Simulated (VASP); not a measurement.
# Pd3PtSe8 (P-1) in VASP: single point with PBE

Aim: the single point of Pd3PtSe8 with PBE.

Program: VASP 6.6.1. These are calculated values, not measurements. Logs are shortened: lines on timing, memory, paths and dates and some standing lists are left out, and cuts for length are marked.

## Step 1: The cell of the first run

The typed cell holds 12 atoms: a = 5.765 Å, b = 5.924 Å, c = 8.959 Å, α = 90.36°, β = 90.36°, γ = 90.02°.

## Step 2: Single point, PBE

INCAR

```
  PREC = Accurate
  ENCUT = 500
  EDIFF = 1E-6
  ISMEAR = 0
  SIGMA = 0.02
  LREAL = False
  LASPH = True
  NELM = 120
  ALGO = Normal
  ISIF = 2
  LWAVE = False
  LCHARG = False
  GGA = PE
  NBANDS = 56
  GGA_COMPAT = False
  KPAR = 4
```

KPOINTS

```
Automatic mesh
0
Gamma
  6 6 4
```

POSCAR

```
Pd3PtSe8
1.0
    5.7653832352      0.0014953256     -0.0029694778
   -0.0032400044      5.9240479798     -0.0078147669
   -0.0517600595     -0.0447573403      8.9591818463
Pd Pt Se
3 1 8
Direct
    0.0000000000      0.0000000000      0.0000000000
    0.5000000000      0.0000000000      0.5000000000
    0.5000000000      0.5000000000      0.0000000000
    0.0000000000      0.5000000000      0.5000000000
    0.1115432996      0.8791410906      0.5831216293
    0.3896674068      0.1205452914      0.0825782488
    0.6127731889      0.6191717009      0.4175793506
    0.8881470030      0.3795359641      0.9174615464
    0.8884567004      0.1208589094      0.4168783707
    0.6103325932      0.8794547086      0.9174217512
    0.3872268111      0.3808282991      0.5824206494
    0.1118529970      0.6204640359      0.0825384536
```

Potentials or basis: VASP PAW PBE potentials, release 64 (Pd, Pt, Se).

Command:

```bash
cat potpaw_PBE.64/Pd/POTCAR potpaw_PBE.64/Pt/POTCAR potpaw_PBE.64/Se/POTCAR > POTCAR
mpirun -np 4 vasp_std > vasp.out
```

OUTCAR:

```text
PREC = Accurate
   ENCUT = 500
   EDIFF = 1E-6
   ISMEAR = 0
   LREAL = False
   LASPH = True
   NELM = 120
   ISIF = 2
   GGA = PE

 ion  position               nearest neighbor table
   1  0.000  0.000  0.000-   8 2.46  12 2.46  10 2.46   6 2.46
   2  0.500  0.000  0.500-   7 2.46  11 2.46   9 2.47   5 2.47
   3  0.500  0.500  0.000-   6 2.46  10 2.46   8 2.47  12 2.47
   4  0.000  0.500  0.500-   5 2.45   9 2.45   7 2.45  11 2.45
   5  0.112  0.879  0.583-   9 2.43   4 2.45   2 2.47
   6  0.390  0.121  0.083-  10 2.42   3 2.46   1 2.46
   7  0.613  0.619  0.418-  11 2.43   4 2.45   2 2.46
   8  0.888  0.380  0.917-  12 2.42   1 2.46   3 2.47
   9  0.888  0.121  0.417-   5 2.43   4 2.45   2 2.47
  10  0.610  0.879  0.917-   6 2.42   3 2.46   1 2.46
  11  0.387  0.381  0.582-   7 2.43   4 2.45   2 2.46
  12  0.112  0.620  0.083-   8 2.42   1 2.46   3 2.47

  LATTYP: Found a triclinic cell.
 ALAT       =    12.1903848454
 B/A-ratio  =     0.4859611977
 C/A-ratio  =     0.4729452160
 COS(alpha) =     0.0002868815
 COS(beta)  =     0.4777100872
 COS(gamma) =     0.4814581746

  Lattice vectors:

 A1 = (  -5.8203832991,   5.8777953139,   8.9543365572)
 A2 = (  -0.0032400044,   5.9240479798,  -0.0078147669)
 A3 = (  -5.7653832352,  -0.0014953256,   0.0029694778)

Analysis of symmetry for initial positions (statically):
=====================================================================
 Subroutine PRICEL returns:
 Original cell was already a primitive cell.

 Routine SETGRP: Setting up the symmetry group for a
 triclinic supercell.

 Subroutine GETGRP returns: Found  2 space group operations
 (whereof  2 operations were pure point group operations)
 out of a pool of  2 trial point group operations.

The static configuration has the point symmetry S_2 .

Analysis of symmetry for dynamics (positions and initial velocities):
=====================================================================
 Subroutine PRICEL returns:
 Original cell was already a primitive cell.

 Routine SETGRP: Setting up the symmetry group for a
 triclinic supercell.

 Subroutine GETGRP returns: Found  2 space group operations
 (whereof  2 operations were pure point group operations)
 out of a pool of  2 trial point group operations.

The dynamic configuration has the point symmetry S_2 .

 Subroutine INISYM returns: Found  2 space group operations
 (whereof  2 operations are pure point group operations),
 and found     1 'primitive' translations

----------------------------------------------------------------------------------------

                                     Primitive cell

  volume of cell :     305.9927

  direct lattice vectors                    reciprocal lattice vectors
     5.765383235  0.001495326 -0.002969478     0.173449499  0.000096186  0.001002554
    -0.003240004  5.924047980 -0.007814767    -0.000043347  0.168804583  0.000843046
    -0.051760059 -0.044757340  8.959181846     0.000057451  0.000147274  0.111618402

  length of vectors
     5.765384194  5.924054020  8.959443157     0.173452423  0.168806694  0.111618514

  position of ions in fractional coordinates (direct lattice)
     0.000000000  0.000000000  0.000000000
     0.500000000  1.000000000  0.500000000
     0.500000000  0.500000000  1.000000000
     1.000000000  0.500000000  0.500000000
     0.111543300  0.879141091  0.583121629
     0.389667407  0.120545291  0.082578249
     0.612773189  0.619171701  0.417579351
     0.888147003  0.379535964  0.917461546
     0.888456700  0.120858909  0.416878371
     0.610332593  0.879454709  0.917421751
     0.387226811  0.380828299  0.582420649
     0.111852997  0.620464036  0.082538454

  ion indices of the primitive-cell ions
   primitive index   ion index
                 1           1
                 2           2
                 3           3
                 4           4
                 5           5
                 6           6
                 7           7
                 8           8
                 9           9
                10          10
                11          11
                12          12

----------------------------------------------------------------------------------------

 KPOINTS: Automatic mesh

Automatic generation of k-mesh.
 Grid dimensions read from file:
 generate k-points for:    6    6    4

 Generating k-lattice:

  Cartesian coordinates                     Fractional coordinates (reciprocal lattice)
     0.028908250  0.000016031  0.000167092     0.166666667 -0.000000000  0.000000000
    -0.000007225  0.028134097  0.000140508     0.000000000  0.166666667 -0.000000000
     0.000014363  0.000036818  0.027904601    -0.000000000  0.000000000  0.250000000

  Length of vectors
     0.028908737  0.028134449  0.027904629

  Shift w.r.t. Gamma in fractional coordinates (k-lattice)
     0.000000000  0.000000000  0.000000000

 Subroutine IBZKPT returns following result:
 ===========================================

 Found     76 irreducible k-points:

 Following reciprocal coordinates:
            Coordinates               Weight
  0.000000  0.000000  0.000000      1.000000
  0.166667  0.000000  0.000000      2.000000
  0.333333  0.000000 -0.000000      2.000000
  0.500000 -0.000000 -0.000000      1.000000
 -0.000000  0.166667 -0.000000      2.000000
  0.166667  0.166667 -0.000000      2.000000
[... 16 lines left out ...]
  0.333333  0.000000  0.250000      2.000000
  0.500000 -0.000000  0.250000      2.000000
 [... further k-points ...]
   k-points           NKPTS =     76   k-points in BZ     NKDIM =     76   number of bands    NBANDS=     56
   number of dos      NEDOS =    301   number of ions     NIONS =     12
   total plane-waves  NPLWV = 141120
   dimension x,y,z NGX =    42 NGY =   48 NGZ =   70
   dimension x,y,z NGXF=    84 NGYF=   96 NGZF=  140
   ions per type =               3   1   8
   NGX,Y,Z   is equivalent  to a cutoff of  12.11, 13.47, 12.99 a.u.
   NGXF,Y,Z  is equivalent  to a cutoff of  24.22, 26.94, 25.98 a.u.
 SYSTEM =  unknown system
   PREC   = accura    normal or accurate (medium, high low for compatibility)
   ISTART =      0    job   : 0-new  1-cont  2-samecut
   ICHARG =      2    charge: 1-file 2-atom 10-const
   ISPIN  =      1    spin polarized calculation?
   LNONCOLLINEAR =      F non collinear calculations
   LSORBIT =      F    spin-orbit coupling
   LASPH  =      T    aspherical Exc in radial PAW
   ENCUT  =  500.0 eV  36.75 Ry    6.06 a.u.  10.51 10.80 16.34*2*pi/ulx,y,z
   NELM   =    120;   NELMIN=  2; NELMDL= -5     # of ELM steps
   EDIFF  = 0.1E-05   stopping-criterion for ELM
   LREAL  =      F    real-space projection
   EDIFFG = 0.1E-04   stopping-criterion for IOM
   NSW    =      0    number of steps for IOM
   IBRION =     -1    ionic relax: 0-MD 1-quasi-New 2-CG
   NFREE  =      0    steps in history (QN), initial steepest desc. (CG)
   ISIF   =      2    stress and relaxation
   ISYM   =      2    0-nonsym 1-usesym 2-fastsym
   POTIM  = 0.5000    time-step for ionic-motion
   TEBEG  =    0.0;   TEEND  =   0.0 temperature during run
   PSTRESS=    0.0 pullay stress
   NELECT =      88.0000    total number of electrons
   NUPDOWN=      -1.0000    fix difference up-down
   EMIN   =  10.00;   EMAX   =-10.00  energy-range for DOS
   EFERMI =   0.00;   METHOD = LEGACY
   ISMEAR =     0;   SIGMA  =   0.02  broadening in eV -4-tet -1-fermi 0-gaus
   EFERMI_NEDOS =   21; number of points for ismear=-14 and -15
   IALGO  =     38    algorithm
   IMIX   =      4    mixing-type and parameters
     AMIX     =   0.40;   BMIX     =  1.00
     AMIX_MAG =   1.60;   BMIX_MAG =  1.00
  volume/ion in A,a.u.               =      25.50       172.08
  Fermi-wavevector in a.u.,A,eV,Ry     =   1.080601  2.042040 15.887504  1.167699
  Thomas-Fermi vector in A             =   2.216596
   LORBIT       =      0    0 simple, 1 ext, 2 COOP (PROOUT), +10 PAW based schemes
   GGA     = PE    functional components
   LHFCALC =     F    Hartree Fock is set to
   AEXX    =    0.0000 exact exchange contribution
   IVDW    =     0    specifies the selected vdW correction
   LEPSILON=     F    determine dielectric tensor
   LRPA    =     F    only Hartree local field effects (RPA)
 non-spin polarized calculation
 Gauss-broadening in eV      SIGMA  =   0.02
  energy-cutoff  :      500.00
  volume of cell :      305.99
 maximum number of plane-waves:      7799
   NGX = 21   NGY = 21   NGZ = 33

 number of electron      88.0000002 magnetization

 Free energy of the ion-electron system (eV)
  ---------------------------------------------------
  ext. energy  EPLUGINS =         0.00000000
  ---------------------------------------------------
  free energy    TOTEN  =       -53.25681003 eV

  energy without entropy =      -53.25681003  energy(sigma->0) =      -53.25681003

 E-fermi :   3.4554     XC(G=0):  -9.2163

 val. band max:        3.3730974004   @ k =   0.0000   0.0000   0.0000
 cond. band min:       4.1268383006   @ k =   0.3333   0.5000  -0.0000
 fundamental gap:      0.7537409002
 Fermi energy:         3.4554168206

 k-point     1 :       0.0000    0.0000    0.0000
  band No.  band energies     occupation
      1     -11.6665      2.00000
      2     -11.4447      2.00000
      3     -10.7210      2.00000
      4     -10.6022      2.00000
      5      -8.7718      2.00000
      6      -8.5333      2.00000
[... 48 lines left out ...]
     55       8.1089      0.00000
     56       8.2953      0.00000

 k-point     2 :       0.1667    0.0000    0.0000
  band No.  band energies     occupation
      1     -11.5923      2.00000
      2     -11.3795      2.00000
      3     -10.7514      2.00000
      4     -10.6394      2.00000
      5      -8.8012      2.00000
      6      -8.5632      2.00000
[... 1291 lines left out ...]
  band No.  band energies     occupation
      1     -11.1515      2.00000
      2     -11.0702      2.00000
      3     -10.9752      2.00000
      4     -10.9745      2.00000
      5      -8.8046      2.00000
      6      -8.6856      2.00000
[... 48 lines left out ...]
     55       8.7741      0.00000
     56       8.9353      0.00000

 [... further k-points ...]

------------------------ aborting loop because EDIFF is reached ----------------------------------------

  FORCE on cell =-STRESS in cart. coord.  units (eV):
  Direction    XX          YY          ZZ          XY          YZ          ZX
  --------------------------------------------------------------------------------------
  -------------------------------------------------------------------------------------
  Total        0.0951850      0.1148603      0.0774507     -0.0176192     -0.0037652     -0.0024010
  in kB        0.4983886      0.6014085      0.4055320     -0.0922542     -0.0197145     -0.0125717
  external PRESSURE =       0.5017764 kB  Pullay stress =       0.0000000 kB

 VOLUME and BASIS-vectors are now :
 -----------------------------------------------------------------------------
  energy-cutoff  :      500.00
  volume of cell :      305.99
      direct lattice vectors                 reciprocal lattice vectors
     5.765383235  0.001495326 -0.002969478     0.173449499  0.000096186  0.001002554
    -0.003240004  5.924047980 -0.007814767    -0.000043347  0.168804583  0.000843046
    -0.051760059 -0.044757340  8.959181846     0.000057451  0.000147274  0.111618402

 POSITION                                       TOTAL-FORCE (eV/Angst)
 -----------------------------------------------------------------------------------
      0.00000      0.00000      0.00000         0.000000     -0.000000      0.000000
      2.85681     -0.02163      4.47811         0.000000     -0.000000      0.000000
      2.88107      2.96277     -0.00539         0.000000     -0.000000      0.000000
     -0.02750      2.93965      4.47568         0.000000     -0.000000      0.000000
      0.61006      5.18214      5.21709         0.005475     -0.004815      0.014123
      2.24192      0.71100      0.73773        -0.007094      0.006075      0.014630
      3.50925      3.65023      3.73451         0.009166      0.008402     -0.016819
      5.07179      2.20865      8.21410        -0.008983     -0.009674     -0.016726
      5.10032      0.69864      3.73131        -0.005475      0.004815     -0.014123
      3.46847      5.16978      8.21066         0.007094     -0.006075     -0.014630
      2.20113      2.23056      5.21389        -0.009166     -0.008402      0.016819
      0.63859      3.67213      0.73430         0.008983      0.009674      0.016726
 -----------------------------------------------------------------------------------
    total drift:                                0.000000      0.000000     -0.000000

  FREE ENERGIE OF THE ION-ELECTRON SYSTEM (eV)
  ---------------------------------------------------
  free  energy   TOTEN  =       -53.2568100328 eV

  energy  without entropy=      -53.2568100328  energy(sigma->0) =      -53.25681003
```

It took 9.6 min on 4 MPI ranks of Oxide Virtual Turin-like, shared host; peak memory 1.1 GiB.

What came out:

- Free energy: -53.2568 eV
- Pressure: 0.1 GPa
- Largest force: 0.021 eV/Å
- Band gap on the k mesh: 0.75 eV (least direct gap 1.08 eV)

Forces on the atoms (eV/Å):
```
Pd   0.000  0.000  0.000
Pd   0.000  0.000  0.000
Pd   0.000  0.000  0.000
Pt   0.000  0.000  0.000
Se   0.005 -0.005  0.014
Se  -0.007  0.006  0.015
Se   0.009  0.008 -0.017
Se  -0.009 -0.010 -0.017
Se  -0.005  0.005 -0.014
Se   0.007 -0.006 -0.015
Se  -0.009 -0.008  0.017
Se   0.009  0.010  0.017
```

Levels at points of the mesh, in eV from the valence-band top:
| k point | band 41 | band 42 | band 43 | band 44 | band 45 | band 46 | band 47 | band 48 |
| --- | --- | --- | --- | --- | --- | --- | --- | --- |
| (0.00, 0.00, 0.00) | -0.91 | -0.77 | -0.70 | 0.00 | 1.49 | 1.53 | 1.68 | 1.76 |
| (0.50, 0.00, 0.00) | -0.48 | -0.36 | -0.31 | -0.21 | 1.10 | 1.29 | 1.35 | 1.56 |
| (0.00, 0.50, 0.00) | -0.59 | -0.41 | -0.35 | -0.23 | 1.25 | 1.38 | 1.40 | 1.59 |
| (0.50, 0.50, 0.00) | -0.78 | -0.75 | -0.66 | -0.63 | 0.97 | 0.98 | 0.99 | 1.48 |
| (0.00, 0.00, 0.50) | -0.98 | -0.94 | -0.54 | -0.51 | 1.24 | 1.48 | 1.61 | 1.66 |
| (0.50, 0.00, 0.50) | -0.61 | -0.46 | -0.45 | -0.33 | 1.02 | 1.17 | 1.17 | 1.43 |
| (0.00, 0.50, 0.50) | -0.77 | -0.60 | -0.59 | -0.52 | 1.11 | 1.19 | 1.22 | 1.50 |
| (0.50, 0.50, 0.50) | -1.15 | -1.08 | -1.01 | -1.00 | 1.03 | 1.05 | 1.08 | 1.57 |

Caveat: spin-orbit coupling is left out, which moves the levels of the heavy elements. A k mesh can miss the band edges.
